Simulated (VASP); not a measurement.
# PtSeO in VASP: notebook

PtSeO is run at these levels: PBE, r2SCAN; tasks: single point.

Everything below comes from runs of VASP 6.6.1. Logs are shortened: lines on timing, memory, paths and dates and some standing lists are left out, and cuts for length are marked.

## 1. The cell of the first run

The cell holds a slab with vacuum, 3 atoms: a = 3.438 Å, b = 3.438 Å, c = 29.296 Å, α = 90.00°, β = 90.00°, γ = 120.00°.

## 2. Single point, PBE

Contents of INCAR:

```
SYSTEM = PtSeO
PREC = Accurate ; ENCUT = 520
EDIFF = 1E-6 ; ISMEAR = 0
SIGMA = 0.01 ; LREAL = .FALSE.
LASPH = .TRUE. ; NELM = 60
ALGO = Normal ; ISIF = 2
LWAVE = .FALSE. ; LCHARG = .FALSE.
LDIPOL = .TRUE. ; IDIPOL = 3
DIPOL = 0.5 0.5 0.307 ; GGA = PE
NBANDS = 18
```

Contents of KPOINTS:

```
regular mesh
0
G
  12 12 1
  0 0 0
```

Contents of POSCAR:

```
PtSeO
1.0
    3.4379106928      0.0000000000      0.0000000000
   -1.7189553464      2.9773179960      0.0000000000
    0.0000000000      0.0000000000     29.2963762120
Pt O Se
1 1 1
Direct
    0.0000000000      0.0000000000      0.3114578419
    0.3333333333      0.6666666667      0.3434677057
    0.6666666667      0.3333333333      0.2666901433
```

Potentials or basis: VASP PAW PBE potentials, release 64 (Pt, O, Se).

Started as:

```bash
$ cat potpaw_PBE.64/Pt/POTCAR potpaw_PBE.64/O/POTCAR potpaw_PBE.64/Se/POTCAR > POTCAR
$ mpirun -np 1 vasp_std > vasp.out
```

OUTCAR:

```text
SYSTEM = PtSeO
   PREC = Accurate
   ENCUT = 520
   EDIFF = 1E-6
   ISMEAR = 0
   LREAL = .FALSE.
   LASPH = .TRUE.
   NELM = 60
   ISIF = 2
   GGA = PE

 ion  position               nearest neighbor table
   1  0.000  0.000  0.311-   2 2.20   2 2.20   2 2.20   3 2.38   3 2.38   3 2.38
   2  0.333  0.667  0.343-   1 2.20   1 2.20   1 2.20
   3  0.667  0.333  0.267-   1 2.38   1 2.38   1 2.38

  LATTYP: Found a hexagonal cell.
 ALAT       =     3.4379106928
 C/A-ratio  =     8.5215640631

  Lattice vectors:

 A1 = (   3.4379106928,   0.0000000000,   0.0000000000)
 A2 = (  -1.7189553464,   2.9773179960,   0.0000000000)
 A3 = (   0.0000000000,   0.0000000000,  29.2963762120)

Analysis of symmetry for initial positions (statically):
=====================================================================
 Subroutine PRICEL returns:
 Original cell was already a primitive cell.

 Routine SETGRP: Setting up the symmetry group for a
 hexagonal supercell.

 Subroutine GETGRP returns: Found  6 space group operations
 (whereof  6 operations were pure point group operations)
 out of a pool of 24 trial point group operations.

The static configuration has the point symmetry C_3v.

Analysis of symmetry for dynamics (positions and initial velocities):
=====================================================================
 Subroutine PRICEL returns:
 Original cell was already a primitive cell.

 Routine SETGRP: Setting up the symmetry group for a
 hexagonal supercell.

 Subroutine GETGRP returns: Found  6 space group operations
 (whereof  6 operations were pure point group operations)
 out of a pool of 24 trial point group operations.

The dynamic configuration has the point symmetry C_3v.

 Subroutine INISYM returns: Found  6 space group operations
 (whereof  6 operations are pure point group operations),
 and found     1 'primitive' translations

----------------------------------------------------------------------------------------

                                     Primitive cell

  volume of cell :     299.8705

  direct lattice vectors                    reciprocal lattice vectors
     3.437910693  0.000000000  0.000000000     0.290874339  0.167936378  0.000000000
    -1.718955346  2.977317996  0.000000000     0.000000000  0.335872756  0.000000000
     0.000000000  0.000000000 29.296376212     0.000000000  0.000000000  0.034133914

  length of vectors
     3.437910693  3.437910693 29.296376212     0.335872756  0.335872756  0.034133914

  position of ions in fractional coordinates (direct lattice)
     0.000000000  0.000000000  0.311457842
     0.333333333  0.666666667  0.343467706
     0.666666667  0.333333333  0.266690143

  ion indices of the primitive-cell ions
   primitive index   ion index
                 1           1
                 2           2
                 3           3

----------------------------------------------------------------------------------------

 KPOINTS: regular mesh

Automatic generation of k-mesh.
 Grid dimensions read from file:
 generate k-points for:   12   12    1

 Generating k-lattice:

  Cartesian coordinates                     Fractional coordinates (reciprocal lattice)
     0.024239528  0.013994698  0.000000000     0.083333333  0.000000000  0.000000000
     0.000000000  0.027989396  0.000000000     0.000000000  0.083333333  0.000000000
     0.000000000  0.000000000  0.034133914     0.000000000  0.000000000  1.000000000

  Length of vectors
     0.027989396  0.027989396  0.034133914

  Shift w.r.t. Gamma in fractional coordinates (k-lattice)
     0.000000000  0.000000000  0.000000000

 Subroutine IBZKPT returns following result:
 ===========================================

 Found     19 irreducible k-points:

 Following reciprocal coordinates:
            Coordinates               Weight
  0.000000  0.000000  0.000000      1.000000
  0.083333  0.000000  0.000000      6.000000
  0.166667  0.000000  0.000000      6.000000
  0.250000  0.000000  0.000000      6.000000
  0.333333  0.000000  0.000000      6.000000
  0.416667  0.000000  0.000000      6.000000
[... 11 lines left out ...]
  0.333333  0.250000  0.000000     12.000000
  0.333333  0.333333  0.000000      2.000000
   k-points           NKPTS =     19   k-points in BZ     NKDIM =     19   number of bands    NBANDS=     18
   number of dos      NEDOS =    301   number of ions     NIONS =      3
   total plane-waves  NPLWV = 175616
   dimension x,y,z NGX =    28 NGY =   28 NGZ =  224
   dimension x,y,z NGXF=    56 NGYF=   56 NGZF=  448
   ions per type =               1   1   1
   NGX,Y,Z   is equivalent  to a cutoff of  13.54, 13.54, 12.71 a.u.
   NGXF,Y,Z  is equivalent  to a cutoff of  27.08, 27.08, 25.42 a.u.
 SYSTEM =  PtSeO
   PREC   = accura    normal or accurate (medium, high low for compatibility)
   ISTART =      0    job   : 0-new  1-cont  2-samecut
   ICHARG =      2    charge: 1-file 2-atom 10-const
   ISPIN  =      1    spin polarized calculation?
   LNONCOLLINEAR =      F non collinear calculations
   LSORBIT =      F    spin-orbit coupling
   LASPH  =      T    aspherical Exc in radial PAW
   ENCUT  =  520.0 eV  38.22 Ry    6.18 a.u.   6.39  6.39 54.47*2*pi/ulx,y,z
   NELM   =     60;   NELMIN=  2; NELMDL= -5     # of ELM steps
   EDIFF  = 0.1E-05   stopping-criterion for ELM
   LREAL  =      F    real-space projection
   EDIFFG = 0.1E-04   stopping-criterion for IOM
   NSW    =      0    number of steps for IOM
   IBRION =     -1    ionic relax: 0-MD 1-quasi-New 2-CG
   NFREE  =      0    steps in history (QN), initial steepest desc. (CG)
   ISIF   =      2    stress and relaxation
   ISYM   =      2    0-nonsym 1-usesym 2-fastsym
   POTIM  = 0.5000    time-step for ionic-motion
   TEBEG  =    0.0;   TEEND  =   0.0 temperature during run
   PSTRESS=    0.0 pullay stress
   NELECT =      22.0000    total number of electrons
   NUPDOWN=      -1.0000    fix difference up-down
   EMIN   =  10.00;   EMAX   =-10.00  energy-range for DOS
   EFERMI =   0.00;   METHOD = LEGACY
   ISMEAR =     0;   SIGMA  =   0.01  broadening in eV -4-tet -1-fermi 0-gaus
   EFERMI_NEDOS =   21; number of points for ismear=-14 and -15
   IALGO  =     38    algorithm
   IMIX   =      4    mixing-type and parameters
     AMIX     =   0.40;   BMIX     =  1.00
     AMIX_MAG =   1.60;   BMIX_MAG =  1.00
  volume/ion in A,a.u.               =      99.96       674.54
  Fermi-wavevector in a.u.,A,eV,Ry     =   0.685337  1.295100  6.390486  0.469687
  Thomas-Fermi vector in A             =   1.765250
   LORBIT       =      0    0 simple, 1 ext, 2 COOP (PROOUT), +10 PAW based schemes
   GGA     = PE    functional components
   LHFCALC =     F    Hartree Fock is set to
   AEXX    =    0.0000 exact exchange contribution
   IVDW    =     0    specifies the selected vdW correction
   LEPSILON=     F    determine dielectric tensor
   LRPA    =     F    only Hartree local field effects (RPA)
 non-spin polarized calculation
 Gauss-broadening in eV      SIGMA  =   0.01
  energy-cutoff  :      520.00
  volume of cell :      299.87
 maximum number of plane-waves:      8131
 NGX is ok and might be reduce to    28
   NGX = 13   NGY = 13   NGZ =109

 number of electron      21.9999999 magnetization

 dipolmoment           0.000000      0.000000      0.156536 electrons x Angstroem

 Free energy of the ion-electron system (eV)
  ---------------------------------------------------
  ext. energy  EPLUGINS =         0.00000000
  ---------------------------------------------------
  free energy    TOTEN  =       -15.21209366 eV

  energy without entropy =      -15.21209366  energy(sigma->0) =      -15.21209366

 E-fermi :  -4.3301     XC(G=0):  -2.1353

 val. band max:       -4.3796941012   @ k =   0.1667   0.0833   0.0000
 cond. band min:      -3.5712847984   @ k =   0.3333   0.3333   0.0000
 fundamental gap:      0.8084093029
 Fermi energy:        -4.3300699997

 k-point     1 :       0.0000    0.0000    0.0000
  band No.  band energies     occupation
      1     -21.7161      2.00000
      2     -18.5925      2.00000
      3     -10.2778      2.00000
      4     -10.2778      2.00000
      5     -10.0145      2.00000
      6      -7.3348      2.00000
[... 10 lines left out ...]
     17       1.8258      0.00000
     18       2.6092      0.00000

 k-point     2 :       0.0833    0.0000    0.0000
  band No.  band energies     occupation
      1     -21.6771      2.00000
      2     -18.5694      2.00000
      3     -10.3819      2.00000
      4     -10.2160      2.00000
      5      -9.8011      2.00000
      6      -7.5224      2.00000
[... 10 lines left out ...]
     17       1.9602      0.00000
     18       2.8814      0.00000

 k-point     3 :       0.1667    0.0000    0.0000
  band No.  band energies     occupation
      1     -21.5745      2.00000
      2     -18.4917      2.00000
      3     -10.4255      2.00000
      4     -10.0491      2.00000
      5      -9.4751      2.00000
      6      -8.0583      2.00000
[... 10 lines left out ...]
     17       2.3108      0.00000
     18       3.2162      0.00000

 k-point     4 :       0.2500    0.0000    0.0000
  band No.  band energies     occupation
      1     -21.4461      2.00000
      2     -18.3441      2.00000
      3     -10.3538      2.00000
      4      -9.8386      2.00000
      5      -9.4577      2.00000
      6      -8.4465      2.00000
[... 10 lines left out ...]
     17       2.6577      0.00000
     18       3.1306      0.00000

 k-point     5 :       0.3333    0.0000    0.0000
  band No.  band energies     occupation
      1     -21.3344      2.00000
      2     -18.1342      2.00000
      3     -10.5210      2.00000
      4      -9.6814      2.00000
      5      -9.6769      2.00000
      6      -8.1750      2.00000
[... 10 lines left out ...]
     17       2.9617      0.00000
     18       3.4704      0.00000

 k-point     6 :       0.4167    0.0000    0.0000
  band No.  band energies     occupation
      1     -21.2647      2.00000
      2     -17.9281      2.00000
      3     -11.0356      2.00000
      4      -9.6224      2.00000
      5      -9.3857      2.00000
      6      -7.8483      2.00000
[... 10 lines left out ...]
     17       3.7310      0.00000
     18       4.4224      0.00000

 k-point     7 :       0.5000    0.0000    0.0000
  band No.  band energies     occupation
      1     -21.2418      2.00000
      2     -17.8386      2.00000
      3     -11.2598      2.00000
      4      -9.6140      2.00000
      5      -9.1688      2.00000
      6      -7.7666      2.00000
[... 10 lines left out ...]
     17       4.2469      0.00000
     18       4.9740      0.00000

 k-point     8 :       0.0833    0.0833    0.0000
  band No.  band energies     occupation
      1     -21.6063      2.00000
      2     -18.5188      2.00000
      3     -10.4273      2.00000
      4     -10.1012      2.00000
      5      -9.5564      2.00000
      6      -7.8127      2.00000
[... 10 lines left out ...]
     17       2.2037      0.00000
     18       3.1334      0.00000
[... 124 lines left out ...]
     17       3.6914      0.00000
     18       4.1874      0.00000

 k-point    15 :       0.3333    0.1667    0.0000
  band No.  band energies     occupation
      1     -21.2419      2.00000
      2     -17.8526      2.00000
      3     -10.8275      2.00000
      4      -9.6676      2.00000
      5      -9.1974      2.00000
      6      -8.5016      2.00000
[... 10 lines left out ...]
     17       4.2411      0.00000
     18       4.7547      0.00000

 k-point    16 :       0.4167    0.1667    0.0000
  band No.  band energies     occupation
      1     -21.2233      2.00000
      2     -17.7716      2.00000
      3     -10.9971      2.00000
      4      -9.7024      2.00000
      5      -9.0115      2.00000
      6      -8.3190      2.00000
[... 10 lines left out ...]
     17       4.7488      0.00000
     18       5.1828      0.00000

 k-point    17 :       0.2500    0.2500    0.0000
  band No.  band energies     occupation
      1     -21.2419      2.00000
      2     -17.8572      2.00000
      3     -10.6187      2.00000
      4      -9.6486      2.00000
      5      -9.2536      2.00000
      6      -8.8333      2.00000
[... 10 lines left out ...]
     17       4.5201      0.00000
     18       4.6170      0.00000

 k-point    18 :       0.3333    0.2500    0.0000
  band No.  band energies     occupation
      1     -21.2130      2.00000
      2     -17.7315      2.00000
      3     -10.7111      2.00000
      4      -9.8513      2.00000
      5      -9.0739      2.00000
      6      -8.5738      2.00000
[... 10 lines left out ...]
     17       5.0250      0.00000
     18       5.2622      0.00000

 k-point    19 :       0.3333    0.3333    0.0000
  band No.  band energies     occupation
      1     -21.2032      2.00000
      2     -17.6846      2.00000
      3     -10.5353      2.00000
      4     -10.0890      2.00000
      5      -9.0964      2.00000
      6      -8.4134      2.00000
[... 10 lines left out ...]
     17       4.9989      0.00000
     18       6.0756      0.00000

------------------------ aborting loop because EDIFF is reached ----------------------------------------

 vacuum level on the upper side and lower side of the slab       (xc-potential included)         1.223        -1.477

  FORCE on cell =-STRESS in cart. coord.  units (eV):
  Direction    XX          YY          ZZ          XY          YZ          ZX
  --------------------------------------------------------------------------------------
  -------------------------------------------------------------------------------------
  Total        1.4775338      1.4775338      0.6761293      0.0000000     -0.0000000      0.0000000
  in kB        7.8943119      7.8943119      3.6124899      0.0000000     -0.0000000      0.0000000
  external PRESSURE =       6.4670379 kB  Pullay stress =       0.0000000 kB

 VOLUME and BASIS-vectors are now :
 -----------------------------------------------------------------------------
  energy-cutoff  :      520.00
  volume of cell :      299.87
      direct lattice vectors                 reciprocal lattice vectors
     3.437910693  0.000000000  0.000000000     0.290874339  0.167936378  0.000000000
    -1.718955346  2.977317996  0.000000000     0.000000000  0.335872756  0.000000000
     0.000000000  0.000000000 29.296376212     0.000000000  0.000000000  0.034133914

 POSITION                                       TOTAL-FORCE (eV/Angst)
 -----------------------------------------------------------------------------------
      0.00000      0.00000      9.12459         0.000000     -0.000000      0.054519
     -0.00000      1.98488     10.06236        -0.000000      0.000000      0.281443
      1.71896      0.99244      7.81305         0.000000     -0.000000     -0.335962
 -----------------------------------------------------------------------------------
    total drift:                                0.000000     -0.000000     -0.000166

  FREE ENERGIE OF THE ION-ELECTRON SYSTEM (eV)
  ---------------------------------------------------
  free  energy   TOTEN  =       -15.2120936556 eV

  energy  without entropy=      -15.2120936556  energy(sigma->0) =      -15.21209366

 vacuum level on the upper side and lower side of the slab         3.115         0.351
```

Wall time 5.1 min (1 thread of Oxide Virtual Turin-like, shared host); peak memory 0.46 GiB.

Results:

```yaml
Free_energy: -15.2121 eV
Largest_force: 0.336 eV/Å
Band_gap_on_the_k_mesh: 0.81 eV, indirect (least direct gap 1.19 eV)
```

Forces in eV/Å, atoms in the order of the input:
```
Pt   0.000  0.000  0.055
O    0.000  0.000  0.281
Se   0.000  0.000 -0.336
```

Levels at points of the mesh, in eV from the valence-band top:
| k point | band 9 | band 10 | band 11 | band 12 | band 13 | band 14 |
| --- | --- | --- | --- | --- | --- | --- |
| (0.00, 0.00, 0.00) | -0.82 | -0.82 | -0.43 | 3.19 | 3.19 | 3.89 |
| (0.50, 0.00, 0.00) | -1.93 | -1.80 | -1.02 | 2.09 | 2.75 | 5.18 |

Caveat: spin-orbit coupling is left out, which moves the levels of the heavy elements.

## 3. Single point, r2SCAN

POSCAR is that of step 2.

Contents of INCAR.step1:

```
SYSTEM = PtSeO
PREC = Accurate
ENCUT = 520
ISMEAR = 0
SIGMA = 0.01
LREAL = .FALSE.
LASPH = .TRUE.
NELM = 100
LDIPOL = .TRUE.
IDIPOL = 3
DIPOL = 0.5 0.5 0.307
NBANDS = 18
GGA = PE
ALGO = Normal
EDIFF = 1E-4
LWAVE = .TRUE.
LCHARG = .FALSE.
```

Contents of INCAR.step2:

```
SYSTEM = PtSeO
PREC = Accurate
ENCUT = 520
EDIFF = 1E-7
ISMEAR = 0
SIGMA = 0.01
LREAL = .FALSE.
LASPH = .TRUE.
NELM = 100
ALGO = Normal
ISIF = 2
LWAVE = .FALSE.
LCHARG = .FALSE.
LDIPOL = .TRUE.
IDIPOL = 3
DIPOL = 0.5 0.5 0.307
METAGGA = R2SCAN
LMIXTAU = .TRUE.
NBANDS = 18
ISTART = 1
```

KPOINTS is that of step 2.

Potentials or basis: VASP PAW PBE potentials, release 64 (Pt, O, Se).

Started as:

```bash
$ cat potpaw_PBE.64/Pt/POTCAR potpaw_PBE.64/O/POTCAR potpaw_PBE.64/Se/POTCAR > POTCAR
$ cp INCAR.step1 INCAR
$ mpirun -np 1 vasp_std > vasp.out
$ cp INCAR.step2 INCAR
$ mpirun -np 1 vasp_std > vasp.out
```

Run time: 18 min. Hardware: 1 thread of Oxide Virtual Turin-like, shared host; peak memory 0.5 GiB.

The run converged. Its results:

```
Free energy            : -72.5287 eV
Largest force          : 0.045 eV/Å
Band gap on the k mesh : 1.00 eV, indirect (least direct gap 1.42 eV)
```

Forces on the atoms (eV/Å):
```
Pt   0.000  0.000 -0.003
O    0.000  0.000  0.045
Se   0.000  0.000 -0.041
```

Levels at points of the mesh, in eV from the valence-band top:
| k point | band 7 | band 8 | band 9 | band 10 | band 11 | band 12 | band 13 | band 14 | band 15 | band 16 |
| --- | --- | --- | --- | --- | --- | --- | --- | --- | --- | --- |
| (0.00, 0.00, 0.00) | -3.07 | -1.90 | -0.80 | -0.80 | -0.42 | 3.42 | 3.42 | 4.58 | 5.37 | 5.92 |
| (0.50, 0.00, 0.00) | -2.79 | -2.78 | -2.00 | -1.90 | -1.01 | 2.32 | 2.98 | 5.68 | 7.38 | 9.22 |

Caveat: the PAW data sets were made with another functional, which shifts forces and pressure a little; spin-orbit coupling is left out, which moves the levels of the heavy elements.
